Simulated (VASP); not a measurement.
## MnF2: single point with PBE

The system is MnF2.

```
Mn F
1.0
     4.86197    0.00000    0.00000
     0.00000    4.86197    0.00000
     0.00000    0.00000    2.73260
Mn F
2 4
Direct
  0.00000 0.00000 0.00000
  0.50000 0.50000 0.50000
  0.28834 0.28834 0.00000
  0.21166 0.78834 0.50000
  0.71166 0.71166 0.00000
  0.78834 0.21166 0.50000
```

```
Program                : VASP 6.6.1
Task                   : single point
Functional             : PBE
Potentials or basis    : VASP PAW PBE potentials, release 64 (Mn_pv, F)
Cutoff                 : 520 eV
k mesh                 : 4 × 4 × 6
Occupations            : gaussian, width 0.1 eV
Spin                   : no spin polarisation
Dipole correction      : no
Further INCAR settings : ALGO = Normal; EDIFF = 1e-06; NBANDS = 36
```

```
Pressure               : 0.5 GPa
Largest force          : 0.025 eV/Å
Band gap on the k mesh : zero (bands 27 and 28 overlap by 0.64 eV)
```

Forces in eV/Å, atoms in the order of the input:
```
Mn   0.000  0.000  0.000
Mn   0.000  0.000  0.000
F   -0.018 -0.018  0.000
F    0.018 -0.018  0.000
F    0.018  0.018  0.000
F   -0.018  0.018  0.000
```

Stress tensor (GPa, compression positive):
```
0.40 0.00 0.00
0.00 0.40 0.00
0.00 0.00 0.68
```

Levels at points of the mesh, in eV from the Fermi level:
```
           k point  band 25  band 26  band 27  band 28  band 29  band 30
(0.00, 0.00, 0.00)    -0.65    -0.14    -0.14     0.30     0.42     1.16
(0.50, 0.00, 0.00)    -0.10    -0.10     0.07     0.07     0.97     0.97
(0.50, 0.50, 0.00)    -0.13    -0.13    -0.03    -0.03     0.86     0.86
(0.00, 0.00, 0.50)    -0.39    -0.39     0.45     0.45     1.07     1.07
(0.50, 0.00, 0.50)    -0.20    -0.20     0.40     0.40     0.51     0.51
(0.50, 0.50, 0.50)    -0.46    -0.46     0.44     0.44     1.14     1.14
```

Run time: 22 s on 1 thread of Intel(R) Xeon(R) Platinum 8488C (Sapphire Rapids), on a shared host, peak memory 0.19 GiB.

Caveat: the k points lie up to 0.38 Å⁻¹ apart, too coarse for converged energies and pressures of a metal; the run has no spin polarisation; semilocal functionals often make such compounds metallic where correlation or magnetic order opens a gap, which also shifts bond lengths. With open d or f shells a metallic result of PBE can be an artefact of self-interaction; +U or a hybrid may open a gap.
